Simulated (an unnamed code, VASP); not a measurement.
Ni in VASP and in the unnamed code

File INCAR:

```
AGGAC = 1.0
AGGAX = 1.0
ALDAC = 0.0
ALDAX = 1.0
ALGO = Normal
EDIFF = 1E-6
ENCUT = 520
GGA = B5
ISIF = 2
ISMEAR = -1
ISPIN = 2
LASPH = T
LCHARG = T
LELF = T
LMAXMIX = 4
LORBIT = 11
LREAL = F
LVHAR = T
LWAVE = F
MAGMOM = -0.533 -0.533
NBANDS = 21
NELM = 150
PREC = Accurate
SIGMA = 0.05
```

The input KPOINTS:

```
k-points
0
Gamma
  13 13 13
```

File POSCAR:

```
Ni
1.0
    0.0000000000      2.2993436262      2.2993436262
    2.2993436262      0.0000000000      2.2993436262
    2.2993436262      2.2993436262      0.0000000000
Ni
2
Direct
    0.0000000000      0.0000000000      0.0000000000
    0.5000000000      0.5000000000      0.5000000000
```

Input for the unnamed code:

```yaml
crystal:
  lattice:
    - [0.0, 2.2993436262, 2.2993436262]
    - [2.2993436262, 0.0, 2.2993436262]
    - [2.2993436262, 2.2993436262, 0.0]
  atoms:
    - { symbol: Ni, position: [0.0, 0.0, 0.0], spin: -0.533 }
    - { symbol: Ni, position: [0.5, 0.5, 0.5], spin: -0.533 }
hamiltonian:
  xc: blyp
  pseudopotentials:
    kind: paw
    paw:
      Ni: "pseudopotentials/Ni.paw"
basis:
  ecutwfc: 420
  fft_grid_basis: typed
kpoints:
  mp_grid: { grid: [13, 13, 13], shift: [0, 0, 0] }
magnetization:
  spin_polarized: true
scf:
  occupations: { method: fermi_dirac, width: 0.05 }
  lower_state_search: "off"
output:
  stress: true
```

Alike in both runs: task single point; functional BLYP; k mesh 13 × 13 × 13; occupations fermi-dirac, width 0.05 eV; collinear spin.

|  | VASP | unnamed code |
| --- | --- | --- |
| version | VASP 6.6.1 | unnamed code |
| potentials or method | VASP PAW PBE potentials, release 64 (Ni) | plane waves (420 eV) with PAW, scalar-relativistic |
| plane-wave cutoff (eV) | 520 | 420 |
| valence electrons in the cell | 20 | 36 |

```tsv
	VASP	unnamed code	unnamed code less VASP
pressure (GPa)	13.4	13.4	+0.07
net moment per atom (μB)	0.45	0.46	+0.012
size of the moment on the site where the two differ most (μB)	0.45	0.47	+0.019
```

VASP's potentials were made for PBE, not for BLYP. Site moments also hang on the region over which each program counts them. With one functional, cell and mesh, what is left measures potentials, basis and numerics. VASP's potentials hold 20 valence electrons a cell and the unnamed code's 36, so a difference there can come from the potentials and not from the codes.

Run times:

- unnamed code: 3.9 s of wall time on 2 threads of an Arm Neoverse V2.

Each time is that of a single run on a host shared with other jobs, which can slow it. A run may also have computed things that aren't shown. The unnamed code was a development build.
